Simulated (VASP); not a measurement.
Crystal: Na4TiO3.

```xyz
8
Lattice="5.6567 0.0000 0.0000 -2.8284 4.8989 0.0000 0.0000 0.0000 4.8072" Properties=species:S:1:pos:R:3 pbc="T T T"
Na    0.0000    3.2659    2.4036
Na    2.8284    1.6330    2.4036
Na    0.0000    3.2659    0.0000
Na    2.8284    1.6330    0.0000
Ti    0.0000    0.0000    0.0000
O     2.8284    0.0000    0.0000
O    -1.4142    2.4494    0.0000
O     1.4142    2.4494    0.0000
```

The cell was generated, and may not be a known phase.

- Program: VASP 6.6.1
- Task: relaxation of cell and atoms
- Functional: PBE
- Potentials or basis: VASP PAW PBE potentials, release 64 (Na_pv, Ti_sv, O)
- Cutoff: 600 eV
- k mesh: 3 × 3 × 3
- Occupations: gaussian, width 0.15 eV
- Spin: collinear spin
- Starting moments: [0.0, 0.0, 0.0, 0.0, 1.0, 0.0, 0.0, 0.0] μB

At the start: pressure 34.6 GPa; volume 16.65 Å³/atom.

Q: Where does the relaxation end?

A: Over 7 steps the energy falls by 816.2 meV/atom and the volume is 23.41 Å³/atom (+40.6 %); space group P6/mmm (No. 191, to 0.1 Å) before and after; moment 0.00 μB per cell.

Step by step:
| step | energy change (eV) | largest force (eV/Å) | pressure (GPa) | volume (Å³) |
| --- | --- | --- | --- | --- |
| 1 | 0.0000 | 0.0000 | 34.64 | 133.22 |
| 2 | -6.1407 | 0.0000 | -3.81 | 211.43 |
| 3 | -6.4790 | 0.0000 | 1.20 | 185.57 |
| 4 | -6.5200 | 0.0000 | -0.44 | 192.20 |
| 5 | -6.5201 | 0.0000 | -0.14 | 190.92 |
| 6 | -6.5246 | 0.0000 | -0.08 | 189.86 |
| 7 | -6.5299 | 0.0000 | 0.06 | 187.26 |

Final structure:
```
Na Ti O
1.0
     6.78662    0.00000    0.00000
    -3.39331    5.87739    0.00000
     0.00000    0.00000    4.69464
Na Ti O
4 1 3
Direct
  0.33333 0.66667 0.50000
  0.66667 0.33333 0.50000
  0.33333 0.66667 0.00000
  0.66667 0.33333 0.00000
  0.00000 0.00000 0.00000
  0.50000 0.00000 0.00000
  0.00000 0.50000 0.00000
  0.50000 0.50000 0.00000
```

Caveat: the k points lie up to 0.45 Å⁻¹ apart in the final cell; the volume moved by over 15 % at a fixed basis, so the end points are rough.

The PBE cell relaxation behind this (8 atoms in its input) took 13 min on one MPI rank of AMD EPYC 9R45 (Zen 5). Command: `mpirun -np 1 vasp_std > vasp.out`. The host was shared with other jobs.
